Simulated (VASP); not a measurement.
The system is Sc3ReBi.

```
CELL_PARAMETERS angstrom
4.60535 0.00000 0.00000
0.00000 4.60535 0.00000
0.00000 0.00000 4.60535
ATOMIC_POSITIONS crystal
Sc 0.00000 0.50000 0.50000
Sc 0.50000 0.00000 0.50000
Sc 0.50000 0.50000 0.00000
Re 0.00000 0.00000 0.00000
Bi 0.50000 0.50000 0.50000
```

```yaml
Program: VASP 6.6.1
Task: relaxation of cell and atoms
Functional: r2SCAN
Potentials_or_basis: VASP PAW PBE potentials, release 64 (Sc_sv, Re, Bi_d)
Cutoff: 600 eV
k_mesh: 4 × 4 × 4
Occupations: gaussian, width 0.1 eV
Spin: no spin polarisation
```

At the start: pressure 52.6 GPa; volume 19.54 Å³/atom.

**Question.** Where does the relaxation end?

**Answer.** Over 5 steps the energy falls by 1077.1 meV/atom and the volume is 28.59 Å³/atom (+46.3 %); space group Pm-3m (No. 221, to 0.1 Å) before and after.

The path:
```csv
step,energy change (eV),largest force (eV/Å),pressure (GPa),volume (Å³)
1,0.0000,0.0000,52.61,97.68
2,-1.5450,0.0000,-15.97,219.32
3,-5.3210,0.0000,-2.75,150.27
4,-5.3755,0.0000,-1.15,145.83
5,-5.3854,0.0000,0.06,142.94
```

Final structure:
```cif
data_structure
_symmetry_space_group_name_H-M 'P 1'
_symmetry_Int_Tables_number 1
_cell_length_a 5.2286
_cell_length_b 5.2286
_cell_length_c 5.2286
_cell_angle_alpha 90.000
_cell_angle_beta 90.000
_cell_angle_gamma 90.000
_cell_volume 142.94
loop_
_atom_site_label
_atom_site_type_symbol
_atom_site_fract_x
_atom_site_fract_y
_atom_site_fract_z
_atom_site_occupancy
Sc1 Sc 0.00000 0.50000 0.50000 1
Sc2 Sc 0.50000 0.00000 0.50000 1
Sc3 Sc 0.50000 0.50000 0.00000 1
Re1 Re 0.00000 0.00000 0.00000 1
Bi1 Bi 0.50000 0.50000 0.50000 1
```

Caveat: the volume moved by over 15 % at a fixed basis, so the end points are rough; the PAW data sets were made with another functional, which shifts forces and pressure a little.

Cost: the r2SCAN cell relaxation behind this (5 atoms in its input) took 27 min (wall time) on one MPI rank of Intel Xeon Platinum 8259CL (Skylake/Cascade Lake). The command was `mpirun -np 1 vasp_std > vasp.out`. The host was shared, so the time is rough.
